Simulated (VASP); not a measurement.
# Hf: vibrations by perturbation theory with LDA

Crystal: Hf.

```xyz
2
Lattice="2.8893 0.0000 0.0000 -1.4446 2.5022 0.0000 0.0000 0.0000 4.6859" Properties=species:S:1:pos:R:3 pbc="T T T"
Hf    0.0000    1.6681    1.1715
Hf    1.4446    0.8341    3.5144
```

```
Program                : VASP 6.6.1
Task                   : vibrations by perturbation theory
Functional             : LDA
Potentials or basis    : VASP PAW LDA potentials, release 64 (Hf_pv)
Cutoff                 : 520 eV
k mesh                 : 16 × 16 × 10
Occupations            : gaussian, width 0.1 eV
Spin                   : no spin polarisation
Dipole correction      : no
Further INCAR settings : ALGO = Fast; EDIFF = 1e-08; NBANDS = 17; IBRION = 8; NSW = 1
```

```
Highest phonon frequency at Γ : 194 cm⁻¹
```

Phonon frequencies in cm⁻¹ (negative: imaginary):
| q point | frequencies |
| --- | --- |
| (0.000, 0.000, 0.000) | 0 0 0 47 47 194 |

Wall time 26 min on 1 thread of Intel(R) Xeon(R) Platinum 8259CL CPU @ 2.50GHz (Skylake/Cascade Lake) (shared host), peak memory 0.87 GiB.

Caveat: the cell stands under pressure or tension, which shifts response properties.
